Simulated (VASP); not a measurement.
Crystal: CdAs2C.

```
Cd C As
1.0
     3.03472    0.00000    0.00000
    -1.51736    2.62815    0.00000
     0.00000    0.00000    9.24790
Cd C As
1 1 2
Direct
  0.33333 0.66667 0.08367
  0.66667 0.33333 0.51752
  0.33333 0.66667 0.41769
  0.66667 0.33333 0.73112
```

Base run:

* Program: VASP 6.6.1
* Functional: PBE
* Potentials or basis: VASP PAW PBE potentials, release 64 (Cd, C, As)
* Cutoff: 600 eV
* k mesh: 9 × 9 × 2
* Occupations: fermi-dirac, width 0.02 eV
* Spin: no spin polarisation

Its results: band gap on the k mesh zero (bands 13 and 14 overlap by 2.43 eV); pressure 2.7 GPa; largest force 0.500 eV/Å.

The run is repeated on the same cell with these changes: functional from PBE to r2SCAN; cutoff from 600 eV to 660 eV. What comes out?

Band gap on the k mesh zero (bands 13 and 14 overlap by 2.73 eV); pressure 0.3 GPa; largest force 0.117 eV/Å.

Caveats: the PAW data sets were made with another functional, which shifts forces and pressure a little (at least some runs).

Wall times with 4 atoms in the input: PBE single point, 40 s on one MPI rank of Intel Xeon (Emerald Rapids); r2SCAN single point, 3 min on one MPI rank of Intel Xeon 8481C. The times give a sense of scale, and aren't a controlled comparison. The hosts were shared, so the times are rough.
